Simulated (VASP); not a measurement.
Input of a VASP 6.6.1 run:

File INCAR:

```
ALGO = Normal
DIPOL = 0.5 0.5 0.500
EDIFF = 1E-6
ENCUT = 400
GGA = PE
GGA_COMPAT = F
IDIPOL = 3
ISIF = 2
ISMEAR = 0
IVDW = 12
LASPH = T
LCHARG = F
LDIPOL = T
LREAL = F
LWAVE = F
NBANDS = 20
NELM = 120
NELMDL = -8
PREC = Accurate
SIGMA = 0.01
```

KPOINTS

```
k-points
0
Gamma
  12 12 1
```

POSCAR

```
SnSeS
1.0
    3.5720000000      0.0000000000      0.0000000000
   -1.7860000000      3.0934427423      0.0000000000
    0.0000000000      0.0000000000     32.0000000000
Sn S Se
1 1 1
Direct
    0.0000000000      0.0000000000      0.5017596244
    0.3333333333      0.6666666667      0.5530544631
    0.3333333333      0.6666666667      0.4452732131
```

Potentials or basis: VASP PAW PBE potentials, release 64 (Sn_d, S, Se).

The run is started by

```sh
$ cat potpaw_PBE.64/Sn_d/POTCAR potpaw_PBE.64/S/POTCAR potpaw_PBE.64/Se/POTCAR > POTCAR
$ mpirun -np 1 vasp_std > vasp.out
```

Q: Estimate the largest force.

A: 0.585 eV/Å.

Q: Predict the band gap on the k mesh.

A: Zero (bands 13 and 14 overlap by 0.23 eV).

Forces on the atoms (eV/Å):
```
Sn   0.000  0.000  0.143
S    0.000  0.000 -0.585
Se   0.000  0.000  0.442
```

Caveat: spin-orbit coupling is left out, which moves the levels of the heavy elements.

Run time: the PBE+D3(BJ) single point behind this (3 atoms in its input) took 2.3 min of wall time on one MPI rank of Intel Xeon 8481C. The host was shared with other jobs.
